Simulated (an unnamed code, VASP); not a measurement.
# One calculation of InSe, two programs

```
CELL_PARAMETERS angstrom
5.52991 -1.93284 0.06409
5.52991 1.93284 0.06409
-1.58333 0.00000 4.12537
ATOMIC_POSITIONS crystal
In 0.11358 0.11358 0.96552
In 0.88642 0.88642 0.03448
Se 0.34664 0.34664 0.38529
Se 0.65336 0.65336 0.61471
```

Change from the starting cell: hydrostatic strain -5.9%.

Alike in both runs: task single point; functional PBE; k mesh 6 × 6 × 6; occupations fermi-dirac, width 0.02 eV; no spin polarisation.

```csv
,VASP,unnamed code
version,VASP 6.6.1,unnamed code
potentials or method,"VASP PAW PBE potentials, release 64 (In_d, Se)","plane waves, PAW"
plane-wave cutoff (eV),520,420
valence electrons in the cell,38,58
```

```csv
,VASP,unnamed code,unnamed code less VASP
gap on the k mesh at the Fermi level (eV),0.98,0.99,+0.007
pressure (GPa),14.7,14.6,-0.11
"traceless stress, the component that is largest in VASP (GPa)",3.87,3.89,+0.017
rms of the force components (eV/Å),0.146,0.137,-0.0086
```

Atom by atom the forces differ by 0.011 eV/Å (rms over components). With one functional, cell and mesh, what is left measures potentials, basis and numerics. VASP's potentials hold 38 valence electrons a cell and the unnamed code's 58, so a difference there can come from the potentials and not from the codes.

Cost of the runs:

|  | VASP | unnamed code |
| --- | --- | --- |
| wall time | not given | 9.1 s |
| run on | 1 core | 4 threads |
| processor | Intel Xeon 6975P-C (Granite Rapids) | Intel Xeon at 2.5 GHz (Skylake/Cascade Lake) |
| launch command | `mpirun -np 1 vasp_std > vasp.out` | `dft run input.yaml --threads 4 --pin off --max-ram 4608MiB --backend cpu --events-out ev --progress --plain --runs-dir out` |

Each time is that of a single run on a shared host, so it is rough. A time includes anything else that the run computed. The unnamed code was a development build.
